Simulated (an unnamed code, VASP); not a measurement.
Two plane-wave programs on Si2Ge3

```xyz
10
Lattice="3.9809 0.0000 0.0000 0.0000 -3.9838 0.0000 -1.9904 1.9919 -14.1005" Properties=species:S:1:pos:R:3 pbc="T T T"
Si    1.9904   -0.9959   -2.0029
Si    1.9904   -0.9959  -13.4309
Si    0.0000   -0.9959  -12.0977
Si    0.0000   -0.9959   -0.6697
Ge    0.0000   -2.9878   -4.8612
Ge    0.0000   -0.9959   -6.3197
Ge    1.9904   -2.9878   -3.3969
Ge    0.0000    0.9959  -10.7037
Ge    1.9904    0.9959   -9.2393
Ge    1.9904   -0.9959   -7.7808
```

Alike in both runs: task single point; functional PBE; k mesh 6 × 6 × 6; occupations gaussian, width 0.2 eV; no spin polarisation.

|  | VASP | unnamed code |
| --- | --- | --- |
| version | VASP 6.6.1 | unnamed code |
| potentials or method | VASP PAW PBE potentials, release 64 (Si, Ge_d) | scalar-relativistic, plane waves, PAW |
| plane-wave cutoff (eV) | 520 | 420 |
| valence electrons in the cell | 100 | 100 |

|  | VASP | unnamed code | unnamed code less VASP |
| --- | --- | --- | --- |
| gap on the k mesh at the Fermi level (eV) | 0.30 | 0.29 | -0.002 |
| least direct gap on the mesh (eV) | 0.30 | 0.29 | -0.002 |
| pressure (GPa) | -0.1 | 0.0 | +0.08 |
| traceless stress, the component that is largest in VASP (GPa) | -0.25 | -0.25 | 0.000 |

With one functional, cell and mesh, what is left measures potentials, basis and numerics.

How long it took:

|  | VASP | unnamed code |
| --- | --- | --- |
| wall time | not given | 16 s |
| run on | 1 core | 1 thread |
| processor | Intel Xeon Platinum 8488C (Sapphire Rapids) | Intel Xeon 6975P-C (Granite Rapids) |
| launch command | `mpirun -np 1 vasp_std > vasp.out` | `dft run input.yaml --threads 1 --pin off --max-ram 2560MiB --backend cpu --events-out ev --progress --plain --runs-dir out` |

Each time is that of a single run on a host shared with other jobs, which can slow it. A run may also have computed things that aren't shown. The unnamed code was a development build. These times show the scale of the cost.
